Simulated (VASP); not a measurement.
# SrMgCl4 in VASP: further runs

SrMgCl4 is run at these levels: PBE; tasks: single point.

All numbers are computed with VASP 6.6.1; they aren't measurements. Logs are shortened: lines on timing, memory, paths and dates and some standing lists are left out, and cuts for length are marked.

### Step 1. The cell of the first run

Symmetry: P2, No. 3, monoclinic system. The conventional cell has a = 5.077 Å, b = 5.072 Å, c = 6.812 Å, α = 90.00°, β = 105.66°, γ = 90.00°. Sr (site symmetry 2) has 8 Cl at 3.04 to 3.10 Å and 2 Mg at 3.99 Å within 4.0 Å. Within 3.1 Å of Mg (site symmetry 2) lie 4 Cl at 2.35 to 2.39 Å. Within 3.2 Å of Cl (site symmetry 1) lie 1 Mg at 2.35 Å and 2 Sr at 3.04 to 3.10 Å. Cl (site symmetry 1) has 1 Mg at 2.39 Å and 2 Sr at 3.06 to 3.09 Å within 3.2 Å.

### Step 2. Single point, PBE

Input file INCAR:

```
PREC = Accurate
ENCUT = 520
EDIFF = 1E-7
ISMEAR = 0
SIGMA = 0.1
LREAL = False
LASPH = True
NELM = 80
ALGO = Normal
ISIF = 2
LWAVE = False
LCHARG = False
GGA = PE
NBANDS = 29
```

Input file KPOINTS:

```
Automatic mesh
0
Gamma
  4 4 4
```

Input file POSCAR:

```
SrMgCl4
1.0
    5.0773649314      0.0000000000      0.0000000000
    0.0000000000      5.0719465303      0.0000000000
   -1.8386983022      0.0000000000      6.5589664681
Sr Mg Cl
1 1 4
Direct
    0.5000000000      0.5316567870      0.5000000000
    0.0000000000      0.8455285133      0.0000000000
    0.3856260967      0.0246975514      0.2355156049
    0.0997556444      0.5363342684      0.7643817234
    0.6143739033      0.0246975514      0.7644843951
    0.9002443556      0.5363342684      0.2356182766
```

Potentials or basis: VASP PAW PBE potentials, release 64 (Sr_sv, Mg, Cl).

Launch:

```console
$ cat potpaw_PBE.64/Sr_sv/POTCAR potpaw_PBE.64/Mg/POTCAR potpaw_PBE.64/Cl/POTCAR > POTCAR
$ mpirun -np 1 vasp_std > vasp.out
```

OUTCAR:

```text
PREC = Accurate
   ENCUT = 520
   EDIFF = 1E-7
   ISMEAR = 0
   LREAL = False
   LASPH = True
   NELM = 80
   ISIF = 2
   GGA = PE

 ion  position               nearest neighbor table
   1  0.500  0.532  0.500-   3 3.04   5 3.04   4 3.06   6 3.06   4 3.09   6 3.09   5 3.10   3 3.10
                             2 3.99   2 3.99
   2  0.000  0.846  0.000-   3 2.35   5 2.35   4 2.39   6 2.39   1 3.99   1 3.99
   3  0.386  0.025  0.236-   2 2.35   1 3.04   1 3.10
   4  0.100  0.536  0.764-   2 2.39   1 3.06   1 3.09
   5  0.614  0.025  0.764-   2 2.35   1 3.04   1 3.10
   6  0.900  0.536  0.236-   2 2.39   1 3.06   1 3.09

  LATTYP: Found a simple monoclinic cell.
 ALAT       =     5.0773649314
 B/A-ratio  =     0.9989328321
 C/A-ratio  =     1.3416047929
 COS(beta)  =    -0.2699277253

  Lattice vectors:

 A1 = (   5.0773649314,   0.0000000000,   0.0000000000)
 A2 = (   0.0000000000,   5.0719465303,   0.0000000000)
 A3 = (  -1.8386983022,   0.0000000000,   6.5589664681)

Analysis of symmetry for initial positions (statically):
=====================================================================
 Subroutine PRICEL returns:
 Original cell was already a primitive cell.

 Routine SETGRP: Setting up the symmetry group for a
 simple monoclinic supercell.

 Subroutine GETGRP returns: Found  2 space group operations
 (whereof  2 operations were pure point group operations)
 out of a pool of  4 trial point group operations.

The static configuration has the point symmetry C_2 .

Analysis of symmetry for dynamics (positions and initial velocities):
=====================================================================
 Subroutine PRICEL returns:
 Original cell was already a primitive cell.

 Routine SETGRP: Setting up the symmetry group for a
 simple monoclinic supercell.

 Subroutine GETGRP returns: Found  2 space group operations
 (whereof  2 operations were pure point group operations)
 out of a pool of  4 trial point group operations.

The dynamic configuration has the point symmetry C_2 .

 Subroutine INISYM returns: Found  2 space group operations
 (whereof  2 operations are pure point group operations),
 and found     1 'primitive' translations

----------------------------------------------------------------------------------------

                                     Primitive cell

  volume of cell :     168.9073

  direct lattice vectors                    reciprocal lattice vectors
[... 99 lines left out ...]
   IBRION =     -1    ionic relax: 0-MD 1-quasi-New 2-CG
   NFREE  =      0    steps in history (QN), initial steepest desc. (CG)
   ISIF   =      2    stress and relaxation
   ISYM   =      2    0-nonsym 1-usesym 2-fastsym
   POTIM  = 0.5000    time-step for ionic-motion
   TEBEG  =    0.0;   TEEND  =   0.0 temperature during run
   PSTRESS=    0.0 pullay stress
   NELECT =      40.0000    total number of electrons
   NUPDOWN=      -1.0000    fix difference up-down
   EMIN   =  10.00;   EMAX   =-10.00  energy-range for DOS
   EFERMI =   0.00;   METHOD = LEGACY
   ISMEAR =     0;   SIGMA  =   0.10  broadening in eV -4-tet -1-fermi 0-gaus
   EFERMI_NEDOS =   21; number of points for ismear=-14 and -15
   IALGO  =     38    algorithm
   IMIX   =      4    mixing-type and parameters
     AMIX     =   0.40;   BMIX     =  1.00
     AMIX_MAG =   1.60;   BMIX_MAG =  1.00
  volume/ion in A,a.u.               =      28.15       189.97
  Fermi-wavevector in a.u.,A,eV,Ry     =   1.012850  1.914010 13.957756  1.025866
  Thomas-Fermi vector in A             =   2.145984
   LORBIT       =      0    0 simple, 1 ext, 2 COOP (PROOUT), +10 PAW based schemes
   GGA     = PE    functional components
   LHFCALC =     F    Hartree Fock is set to
   AEXX    =    0.0000 exact exchange contribution
   IVDW    =     0    specifies the selected vdW correction
   LEPSILON=     F    determine dielectric tensor
   LRPA    =     F    only Hartree local field effects (RPA)
 non-spin polarized calculation
 Gauss-broadening in eV      SIGMA  =   0.10
  energy-cutoff  :      520.00
  volume of cell :      168.91
 maximum number of plane-waves:      4569
 NGX is ok and might be reduce to    40
   NGX = 19   NGY = 19   NGZ = 25

 number of electron      39.9999999 magnetization

 Free energy of the ion-electron system (eV)
  ---------------------------------------------------
  ext. energy  EPLUGINS =         0.00000000
  ---------------------------------------------------
  free energy    TOTEN  =       -23.09015318 eV

  energy without entropy =      -23.09015318  energy(sigma->0) =      -23.09015318

 E-fermi :   0.1240     XC(G=0):  -7.9044

 val. band max:       -0.3986752694   @ k =   0.5000   0.5000   0.0000
 cond. band min:       4.3929383476   @ k =   0.0000   0.0000   0.0000
 fundamental gap:      4.7916136170
 Fermi energy:         0.1239726327

 k-point     1 :       0.0000    0.0000    0.0000
  band No.  band energies     occupation
      1     -33.6442      2.00000
      2     -15.7480      2.00000
      3     -15.6292      2.00000
      4     -15.6154      2.00000
      5     -13.7808      2.00000
      6     -13.2564      2.00000
[... 757 lines left out ...]
     28       7.8922      0.00000
     29       8.0012      0.00000

 [... further k-points ...]

------------------------ aborting loop because EDIFF is reached ----------------------------------------

  FORCE on cell =-STRESS in cart. coord.  units (eV):
  Direction    XX          YY          ZZ          XY          YZ          ZX
  --------------------------------------------------------------------------------------
  -------------------------------------------------------------------------------------
  Total        0.0813025     -0.0147282      0.1037066      0.0000000      0.0000000     -0.0689708
  in kB        0.7711978     -0.1397046      0.9837137      0.0000000      0.0000000     -0.6542254
  external PRESSURE =       0.5384023 kB  Pullay stress =       0.0000000 kB

 VOLUME and BASIS-vectors are now :
 -----------------------------------------------------------------------------
  energy-cutoff  :      520.00
  volume of cell :      168.91
      direct lattice vectors                 reciprocal lattice vectors
     5.077364931  0.000000000  0.000000000     0.196952556  0.000000000  0.055212408
     0.000000000  5.071946530  0.000000000     0.000000000  0.197162962  0.000000000
    -1.838698302  0.000000000  6.558966468     0.000000000  0.000000000  0.152463045

 POSITION                                       TOTAL-FORCE (eV/Angst)
 -----------------------------------------------------------------------------------
      1.61933      2.69653      3.27948         0.000000     -0.003847      0.000000
      0.00000      4.28848      0.00000         0.000000     -0.028028      0.000000
      1.52492      0.12526      1.54474         0.006749      0.008408     -0.003393
     -0.89897      2.72026      5.01355         0.003902      0.007530      0.018363
      1.71374      0.12526      5.01423        -0.006749      0.008408      0.003393
      4.13764      2.72026      1.54541        -0.003902      0.007530     -0.018363
 -----------------------------------------------------------------------------------
    total drift:                               -0.000000      0.000246      0.000000

  FREE ENERGIE OF THE ION-ELECTRON SYSTEM (eV)
  ---------------------------------------------------
  free  energy   TOTEN  =       -23.0901531846 eV

  energy  without entropy=      -23.0901531846  energy(sigma->0) =      -23.09015318
```

stdout:

```text
POSCAR found type information on POSCAR SrMgCl
 POSCAR found :  3 types and       6 ions
 scaLAPACK will be used
 LDA part: xc-table for (Slater+PW92), standard interpolation
 POSCAR, INCAR and KPOINTS ok, starting setup
 FFT: planning ... GRIDC
 FFT: planning ... GRID_SOFT
 FFT: planning ... GRID
 WAVECAR not read
 entering main loop
```

It took 68 s on 1 thread of Intel Xeon 6975P-C (Granite Rapids), shared host; peak memory 0.36 GiB.

What came out:

| Property | Result |
| --- | --- |
| Free energy | -23.0902 eV |
| Pressure | 0.1 GPa |
| Largest force | 0.028 eV/Å |
| Band gap on the k mesh | 4.79 eV (least direct gap 4.93 eV) |

Forces in eV/Å, atoms in the order of the input:
```
Sr   0.000 -0.004  0.000
Mg   0.000 -0.028  0.000
Cl   0.007  0.008 -0.003
Cl   0.004  0.008  0.018
Cl  -0.007  0.008  0.003
Cl  -0.004  0.008 -0.018
```

Stress tensor (GPa, compression positive):
```
 0.08  0.00 -0.07
 0.00 -0.01  0.00
-0.07  0.00  0.10
```

### Step 3. Single point, PBE

Input file INCAR:

```
PREC = Accurate ; ENCUT = 520
EDIFF = 1E-6 ; ISMEAR = 0
SIGMA = 0.1 ; LREAL = F
LASPH = T ; NELM = 60
ALGO = Normal ; ISIF = 2
LWAVE = F ; LCHARG = F
GGA = PE ; NBANDS = 52
```

Input file KPOINTS:

```
regular mesh
0
Gamma
  4 4 1
```

Input file POSCAR:

```
SrMgCl4
1.0
    5.0325162194      0.0033631204     -0.6733526843
    0.0101534354      5.0719318585     -0.0067628623
   -1.9052255902     -0.0140180613     13.4897490431
Sr Mg Cl
2 2 8
Direct
    0.5006212065      0.5310753473      0.2500690048
    0.5007207236      0.5322382267      0.7499369238
   -0.0002974043     -0.1540682012      0.5001334339
   -0.0011105185     -0.1548747721      0.0001296619
    0.3859271872      0.0243980599      0.1175829529
    0.3866669363      0.0249970430      0.6179385806
    0.1004790288      0.5367626133      0.3820638205
    0.1003741902      0.5359059235      0.8823238315
    0.6133850552      0.0249500135      0.3820292087
    0.6130012594      0.0250775540      0.8822982230
   -0.0999213533      0.5362010774      0.1176560405
   -0.0998463111      0.5373371148      0.6178383179
```

Potentials or basis: VASP PAW PBE potentials, release 64 (Sr_sv, Mg, Cl).

Launch:

```console
$ cat potpaw_PBE.64/Sr_sv/POTCAR potpaw_PBE.64/Mg/POTCAR potpaw_PBE.64/Cl/POTCAR > POTCAR
$ mpirun -np 1 vasp_std > vasp.out
```

It took 1.7 min on 1 thread of Intel Xeon 6975P-C (Granite Rapids), shared host; peak memory 0.47 GiB.

The run converged. Its results:

- Free energy: -46.1780 eV
- Pressure: 0.0 GPa
- Largest force: 0.033 eV/Å
- Band gap on the k mesh: 4.79 eV

Forces in eV/Å, atoms in the order of the input:
```
Sr  -0.004  0.002 -0.016
Sr  -0.004 -0.007  0.014
Mg   0.005 -0.015  0.000
Mg   0.009 -0.011 -0.002
Cl  -0.013 -0.004 -0.005
Cl  -0.023 -0.002 -0.024
Cl   0.000  0.007  0.030
Cl   0.000  0.010  0.013
Cl   0.018  0.003  0.021
Cl   0.015  0.002  0.009
Cl  -0.006  0.005 -0.011
Cl   0.003  0.010 -0.029
```

Stress tensor (GPa, compression positive):
```
 0.01 -0.04 -0.10
-0.04 -0.04  0.01
-0.10  0.01  0.10
```

Levels at points of the mesh, in eV from the valence-band top:
```csv
k point,band 38,band 39,band 40,band 41,band 42,band 43
"(0.00, 0.00, 0.00)",-0.28,-0.24,-0.14,4.79,5.45,5.52
"(0.50, 0.00, 0.00)",-0.61,-0.39,-0.37,6.14,6.25,6.41
"(0.00, 0.50, 0.00)",-0.63,-0.46,-0.21,6.04,6.08,6.48
"(0.50, 0.50, 0.00)",-0.09,-0.01,0.00,5.55,6.03,6.22
```

Caveat: the k points lie up to 0.48 Å⁻¹ apart. A k mesh can miss the band edges.
